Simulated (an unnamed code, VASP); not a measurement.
## One calculation of Si, two programs

```
Si
1.0
     0.00000    2.77656    2.68211
     2.77656    0.00000    2.68211
     2.77656    2.77656    0.00000
Si
2
Direct
  0.00000 0.00000 0.00000
  0.25000 0.25000 0.25000
```

Change from the starting cell: epitaxial_xy strain +2.0%.

Alike in both runs: task single point; functional HSE06; k mesh 6 × 6 × 6; no spin polarisation.

|  | VASP | unnamed code |
| --- | --- | --- |
| version | VASP 6.6.1 | unnamed code |
| potentials or method | VASP PAW PBE potentials, release 64 (Si) | plane waves, PAW |
| plane-wave cutoff (eV) | 520 | 420 |
| occupations | gaussian, width 0.01 eV | fixed |
| valence electrons in the cell | 8 | 8 |

|  | VASP | unnamed code | unnamed code less VASP |
| --- | --- | --- | --- |
| gap on the k mesh at the Fermi level (eV) | 0.98 | 0.97 | -0.011 |
| pressure (GPa) | -2.8 | -2.5 | +0.32 |
| traceless stress, the component that is largest in VASP (GPa) | 2.33 | 2.32 | -0.019 |

The unnamed code's warnings: stress exchange threshold loose, stress scf threshold loose.

Run times:

- unnamed code: 23 s of wall time on 1 NVIDIA H100 GPU, with 2 threads of an AMD EPYC 7R13 (Zen 3).

Each time is that of a single run on a host shared with other jobs, which can slow it. A run may also have computed things that aren't shown. The unnamed code was a development build.
